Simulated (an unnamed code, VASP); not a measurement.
# Two plane-wave programs on Cd5B3O9F

```
Cd B O F
1.0
     4.14935   -7.98300    0.00000
     4.14935    7.98300    0.00000
    -0.62018    0.00000    3.39400
Cd B O F
5 3 9 1
Cartesian
  1.5542 0.0000 2.6809
  7.0385 -1.8953 0.2531
  7.0385 1.8953 0.2531
  3.6847 -2.8203 1.4165
  3.6847 2.8203 1.4165
  4.9302 -4.8396 2.8304
  4.9302 4.8396 2.8304
  4.6657 0.0000 1.5818
  5.5264 -3.6330 0.1033
  5.5264 3.6330 0.1033
  5.3530 -1.2031 1.7385
  5.3530 1.2031 1.7385
  1.9240 2.3064 2.8859
  1.9240 -2.3064 2.8859
  3.2925 0.0000 1.2607
  3.7590 -5.2036 2.1287
  3.7590 5.2036 2.1287
  0.2206 0.0000 0.6269
```

Change from the starting cell: x stretched by +3 %.

Alike in both runs: task electric field gradients; functional PBE; k mesh 3 × 3 × 6; occupations fermi-dirac, width 0.02 eV; no spin polarisation.

```csv
,VASP,unnamed code
version,VASP 6.6.1,unnamed code
potentials or method,"VASP PAW PBE potentials, release 64 (Cd, B, O, F)","plane-wave PAW, scalar-relativistic"
plane-wave cutoff (eV),520,420
valence electrons in the cell,130,170
```

VASP gave:

```
gap on the k mesh at the Fermi level (eV)                     : 1.61
pressure (GPa)                                                : -0.7
traceless stress, the component that is largest in VASP (GPa) : -3.35
rms of the force components (eV/Å)                            : 0.296
size of Vzz on the site where it differs most (V/Å²)          : 32.6
```

Q: Estimate the unnamed code's values.

A: gap on the k mesh at the Fermi level (eV): 1.63; pressure (GPa): -1.5; traceless stress, the component that is largest in VASP (GPa): -3.45; rms of the force components (eV/Å): 0.299; size of Vzz on the site where it differs most (V/Å²): 25.8.

Atom by atom the forces differ by 0.014 eV/Å (rms over components). VASP's potentials hold 130 valence electrons a cell and the unnamed code's 170, so a difference there can come from the potentials and not from the codes.

Run times:

- unnamed code: 77 s of wall time on 2 threads of an Intel Xeon at 2.5 GHz (Skylake/Cascade Lake), started by `dft run input.yaml --threads 2 --pin off --max-ram 5120MiB --backend cpu --events-out ev --progress --plain --runs-dir out`.

Each time is that of a single run on a shared host, so it is rough. A time includes anything else that the run computed. The unnamed code was a development build. These times show the scale of the cost.
